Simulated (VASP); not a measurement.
Set up this calculation in VASP 6.6.1, as the native input.

| Property | Result |
| --- | --- |
| Task | relaxation of the atoms |
| Functional | PBE |
| Potentials or basis | VASP PAW PBE potentials, release 64 (Ga_d, N) |
| Cutoff | 520 eV |
| k mesh | 8 × 6 × 1 |
| Occupations | fermi-dirac, width 0.02 eV |
| Spin | no spin polarisation |
| Dipole correction | yes |
| Further INCAR settings | ALGO = Normal; EDIFF = 1e-07; IBRION = 2; EDIFFG = -0.01; NSW = 60 |

The structure of GaN lies in POSCAR:

```
GaN
1.0
    3.2162655419      0.0000000000      0.0000000000
    0.0000000000      4.5484863495      0.0000000000
    0.0000000000      0.0000000000     19.2163000000
Ga N
3 3
Direct
    0.2500000000      0.1250000000      0.4163141307
    0.7500000000      0.6250000000      0.5000000000
    0.2500000000      0.1250000000      0.5836858693
    0.7500000000      0.8750000000      0.4163141307
    0.2500000000      0.3750000000      0.5000000000
    0.7500000000      0.8750000000      0.5836858693
```

The input as run:

INCAR

```
  PREC = Accurate
  ENCUT = 520
  EDIFF = 1E-7
  ISMEAR = -1
  SIGMA = 0.02
  LREAL = False
  LASPH = True
  NELM = 60
  ALGO = Normal
  ISIF = 2
  LWAVE = False
  LCHARG = False
  LDIPOL = True
  IDIPOL = 3
  DIPOL = 0.5 0.5 0.500
  GGA = PE
  IBRION = 2
  NSW = 60
  EDIFFG = -0.01
  KPAR = 2
```

KPOINTS

```
regular mesh
0
Gamma
  8 6 1
```

Potentials or basis: VASP PAW PBE potentials, release 64 (Ga_d, N).

Launch:

```sh
$ cat potpaw_PBE.64/Ga_d/POTCAR potpaw_PBE.64/N/POTCAR > POTCAR
$ mpirun -np 2 vasp_std > vasp.out
```

It gave:

```json
{"Energy gained by relaxing": "141.8 meV/atom", "Ionic steps": "10", "Largest force after relaxing": "0.004 eV/Å", "Band gap on the k mesh": "1.21 eV (least direct gap 1.70 eV)"}
```

Wall time 9.4 min on 2 MPI ranks on Intel(R) Xeon(R) Platinum 8488C (Sapphire Rapids), on a shared host, peak memory 0.43 GiB a rank.
